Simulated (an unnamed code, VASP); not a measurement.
## LaScN2 in VASP and in the unnamed code

Contents of INCAR:

```
SYSTEM = LaScN2
PREC = Accurate ; ENCUT = 520
EDIFF = 1E-6 ; ISMEAR = -1
SIGMA = 0.02 ; LREAL = .FALSE.
LASPH = .TRUE. ; NELM = 80
ALGO = Normal ; ISIF = 2
LWAVE = .FALSE. ; LCHARG = .TRUE.
GGA = PE ; LELF = .TRUE.
LVHAR = .TRUE. ; NBANDS = 24
```

KPOINTS

```
Automatic mesh
0
G
  6 6 4
  0 0 0
```

Contents of POSCAR:

```
LaScN2
1.0
    3.6055119157      0.0000000000      0.0000000000
    0.0000000000      3.6055119157      0.0000000000
    0.0000000000      0.0000000000      5.0513965202
Sc N La
1 2 1
Direct
    0.0000000000      0.0000000000      0.0000000000
    0.0000000000      0.0000000000      0.5000000000
    0.5000000000      0.5000000000      0.0000000000
    0.5000000000      0.5000000000      0.5000000000
```

Input for the unnamed code:

```yaml
crystal:
  lattice:
    - [3.6055119157, 0.0, 0.0]
    - [0.0, 3.6055119157, 0.0]
    - [0.0, 0.0, 5.0513965202]
  atoms:
    - { symbol: Sc, position: [0.0, 0.0, 0.0] }
    - { symbol: "N", position: [0.0, 0.0, 0.5] }
    - { symbol: La, position: [0.5, 0.5, 0.5] }
    - { symbol: "N", position: [0.5, 0.5, 0.0] }
kpoints:
  mp_grid: { grid: [6, 6, 4] }
hamiltonian:
  xc: pbe
scf:
  occupations: { method: fermi_dirac, width: 0.02 }
  n_extra_bands: 5
output:
  forces: true
  stress: true
  eigenvalues: true
```

Alike in both runs: task single point; functional PBE; k mesh 6 × 6 × 4; occupations fermi-dirac, width 0.02 eV; no spin polarisation.

```csv
,VASP,unnamed code
version,VASP 6.6.1,unnamed code
potentials or method,"VASP PAW PBE potentials, release 64 (Sc_sv, N, La)","plane waves, PAW"
plane-wave cutoff (eV),520,420
valence electrons in the cell,32,32
```

The unnamed code gave:

```
pressure (GPa) : -7.4
```

**Question.** Which values does VASP return?

**Answer.** Pressure (GPa): -7.5.

Neither program's run includes spin-orbit coupling.

Cost of the runs:

- unnamed code: 1.5 s of wall time on 2 threads of an Arm Neoverse V2, started by `dft run input.yaml --threads 2 --pin off --max-ram 2764MiB --backend cpu --events-out ev --progress --plain --runs-dir out`.

Each time is that of a single run on a host shared with other jobs, which can slow it. A run may also have computed things that aren't shown. The unnamed code was a development build.
